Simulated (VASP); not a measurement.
Input of a VASP 6.6.1 run:

Contents of INCAR:

```
SYSTEM = BeS
ALGO = Normal
EDIFF = 1E-6
ENCUT = 600
GGA_COMPAT = .False.
ISIF = 2
ISMEAR = 0
LASPH = .True.
LCHARG = .True.
LELF = .True.
LREAL = .False.
LVHAR = .True.
LWAVE = .False.
NBANDS = 11
NELM = 120
PREC = Accurate
SIGMA = 0.01
```

KPOINTS

```
k-points
0
Gamma
  6 6 6
  0 0 0
```

POSCAR

```
BeS
1.0
    0.0000000000      2.3172971951      2.3172971951
    2.3172971951      0.0000000000      2.3172971951
    2.3172971951      2.3172971951      0.0000000000
Be S
1 1
Direct
    0.0000000000      0.0000000000      0.0000000000
    0.5000000000      0.5000000000      0.5000000000
```

Potentials or basis: VASP PAW LDA potentials, release 64 (Be, S).

Command:

```sh
$ cat potpaw_LDA.64/Be/POTCAR potpaw_LDA.64/S/POTCAR > POTCAR
$ mpirun -np 1 vasp_std > vasp.out
```

Task: What does it give for the pressure?

Result: -5.2 GPa.

Task: Predict the band gap on the k mesh.

Result: 0.96 eV, indirect (least direct gap 4.16 eV).

A k mesh can miss the band edges. Expect the measured gap to be larger: semilocal functionals such as LDA lack the derivative discontinuity.

Time and hardware: the LDA single point behind this (2 atoms in its input) took 11 s of wall time on one MPI rank of Intel Xeon 8259CL. The host was shared, so the time is rough.
